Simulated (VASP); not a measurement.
Runs of VASP 6.6.1 on C. It takes space group P6_3/mmc (No. 194, hexagonal). Conventional cell: a = 2.503 Å, b = 2.503 Å, c = 4.169 Å, α = 90.00°, β = 90.00°, γ = 120.00°. Within 2.0 Å of C (site symmetry 3m) lie 4 C at 1.54 to 1.56 Å. 

```tsv
level	potentials or basis	k mesh	cutoff (eV)	gap on the mesh (eV)	pressure (GPa)	largest force (eV/Å)
r2SCAN	VASP PAW PBE potentials, release 64 (C)	6 × 6 × 4	660	3.56	(a)	-
LDA	VASP PAW LDA potentials, release 64 (C)	6 × 6 × 2	600	3.10	-9.5	0.08
r2SCAN	VASP PAW PBE potentials, release 64 (C)	6 × 6 × 2	660	3.56	0.6	0.07
PBE	VASP PAW PBE potentials, release 64 (C)	9 × 9 × 6	600	3.31	4.2	0.02
PBE	VASP PAW PBE potentials, release 64 (C)	6 × 6 × 4	600	3.31	4.2	0.01
```

Alike in all rows: task single point; no spin polarisation; cell as given; smearing gaussian 0.01 eV.

Question: Fill in the values left out.

Answer: (a) 0.2.

Caveats: some runs use coarse meshes; the PAW data sets were made with another functional, which shifts forces and pressure a little (at least some runs); the cell stands under pressure (at least some runs); an odd mesh through Γ misses points on the zone boundary, where band edges can lie (at least some runs).

Wall time of the runs with 4 atoms in the input: LDA single point, 8 s; PBE single point (2 runs), 9.4 to 36 s each; r2SCAN single point (2 runs), 64 to 81 s each. They ran on one MPI rank of AMD EPYC 7R43 (Zen 3). Launch command: `mpirun -np 1 vasp_std > vasp.out`. Each time covers all that its run computed. The hosts were shared with other jobs.
